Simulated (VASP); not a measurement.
# TlCo: single point with r2SCAN

The system is TlCo.

```
CELL_PARAMETERS angstrom
3.78704 0.00000 0.00000
1.89352 -5.21142 0.00000
0.00000 0.00000 -4.31921
ATOMIC_POSITIONS crystal
Co 0.07240 0.85520 0.25000
Co 0.92760 0.14480 0.75000
Tl 0.36178 0.27644 0.25000
Tl 0.63822 0.72356 0.75000
```

```json
{"Program": "VASP 6.6.1", "Task": "single point", "Functional": "r2SCAN", "Potentials or basis": "VASP PAW PBE potentials, release 64 (Co, Tl_d)", "Cutoff": "520 eV", "k mesh": "7 × 7 × 6", "Occupations": "methfessel-paxton, width 0.0412 eV", "Spin": "no spin polarisation", "Dipole correction": "no", "Further INCAR settings": "ALGO = Normal; EDIFF = 1e-06; NBANDS = 30"}
```

* Pressure: -13.8 GPa
* Largest force: 0.709 eV/Å
* Band gap on the k mesh: zero (bands 22 and 23 overlap by 0.35 eV)

Forces on the atoms (eV/Å):
```
Co   0.000 -0.709  0.000
Co   0.000  0.709  0.000
Tl   0.000  0.197  0.000
Tl   0.000 -0.197  0.000
```

Stress tensor (GPa, compression positive):
```
-10.34   0.00   0.00
  0.00 -15.06   0.00
  0.00   0.00 -16.13
```

Levels at points of the mesh, in eV from the Fermi level:
| k point | band 19 | band 20 | band 21 | band 22 | band 23 | band 24 | band 25 | band 26 |
| --- | --- | --- | --- | --- | --- | --- | --- | --- |
| (0.00, 0.00, 0.00) | -0.66 | -0.34 | -0.10 | -0.08 | 0.12 | 0.43 | 2.98 | 4.17 |
| (0.00, 0.00, 0.50) | -0.28 | -0.28 | -0.17 | -0.17 | 0.16 | 0.16 | 2.03 | 2.03 |

It took 8 min on 1 thread of Intel(R) Xeon(R) Platinum 8175M CPU @ 2.50GHz (Skylake/Cascade Lake) (shared host), peak memory 0.3 GiB.

Caveat: the cell stands under tension; the PAW data sets were made with another functional, which shifts forces and pressure a little; spin-orbit coupling is left out, which moves the levels of the heavy elements; the run has no spin polarisation. Spin polarisation is off, so any magnetic state and its effect on volume and gap are missing.
